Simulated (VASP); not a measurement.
Input of a VASP 6.6.1 run:

The input INCAR:

```
PREC = Accurate ; ENCUT = 500
EDIFF = 1E-6 ; ISMEAR = -1
SIGMA = 0.08 ; LREAL = F
LASPH = T ; NELM = 120
ALGO = Normal ; ISIF = 2
LWAVE = F ; LCHARG = T
GGA = PS ; LELF = T
LVHAR = T ; NBANDS = 20
GGA_COMPAT = F
```

Contents of KPOINTS:

```
regular mesh
0
Gamma
  14 14 14
```

File POSCAR:

```
V
1.0
    0.0000000000      2.2479903643      2.2479903643
    2.2479903643      0.0000000000      2.2479903643
    2.2479903643      2.2479903643      0.0000000000
V
2
Direct
   -0.1250000000     -0.1250000000     -0.1250000000
    0.1250000000      0.1250000000      0.1250000000
```

Potentials or basis: VASP PAW PBE potentials, release 64 (V_sv).

Launch:

```sh
$ cat potpaw_PBE.64/V_sv/POTCAR > POTCAR
$ mpirun -np 1 vasp_std > vasp.out
```

(1) What does it give for the band gap on the k mesh?

(2) Estimate the pressure.

Results:

(1) zero (bands 13 and 14 overlap by 2.69 eV).

(2) 83.0 GPa.

Caveat: atoms lie so close that the PAW spheres overlap strongly, which falsifies energies and pressures; the cell stands under pressure; the PAW data sets were made with another functional, which shifts forces and pressure a little.

Cost: the PBEsol single point behind this (2 atoms in its input) took 17 s (wall time) on one MPI rank of Intel Xeon 8481C. The host was shared with other jobs.
